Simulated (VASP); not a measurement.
LaSc3Tl, 5 atoms in the cell. The structure is cubic, space group Pm-3m (No. 221). The conventional cell has a = 4.911 Å, b = 4.911 Å, c = 4.911 Å, α = 90.00°, β = 90.00°, γ = 90.00°. Within 4.6 Å of La (site symmetry m-3m) lie 12 Sc at 3.47 Å and 8 Tl at 4.25 Å. Tl (site symmetry m-3m) has 6 Sc at 2.46 Å within 3.2 Å. Within 3.2 Å of Sc (site symmetry 4/mmm) lie 2 Tl at 2.46 Å. 

| Property | Result |
| --- | --- |
| Program | VASP 6.6.1 |
| Task | single point |
| Functional | HSE06 |
| Potentials or basis | VASP PAW PBE potentials, release 64 (La, Tl_d, Sc_sv) |
| Cutoff | 400 eV |
| k mesh | 2 × 2 × 2 |
| Occupations | fermi-dirac, width 0.1 eV |
| Spin | no spin polarisation |
| Dipole correction | no |
| Grid for exact exchange (PRECFOCK) | Normal |
| Further INCAR settings | ALGO = Normal; EDIFF = 1e-06; NBANDS = 36 |
| Share of exact exchange | 0.25 |
| Screening parameter | 0.2079 1/Å |

Potentials or basis: VASP PAW PBE potentials, release 64 (La, Tl_d, Sc_sv).

Command:

```bash
$ cat potpaw_PBE.64/La/POTCAR potpaw_PBE.64/Tl_d/POTCAR potpaw_PBE.64/Sc_sv/POTCAR > POTCAR
$ cp INCAR.step1 INCAR
$ mpirun -np 1 vasp_std > vasp.out
$ cp INCAR.step2 INCAR
$ mpirun -np 1 vasp_std > vasp.out
```

Hardware: 1 thread of Intel(R) Xeon(R) Platinum 8375C CPU @ 2.90GHz (Ice Lake), on a shared host.

Question: How long does it take, and how much memory?

Answer: Run time: 15 min on 1 thread of Intel(R) Xeon(R) Platinum 8375C CPU @ 2.90GHz (Ice Lake), with other jobs on the host, peak memory 0.33 GiB. Counts: k points 4.
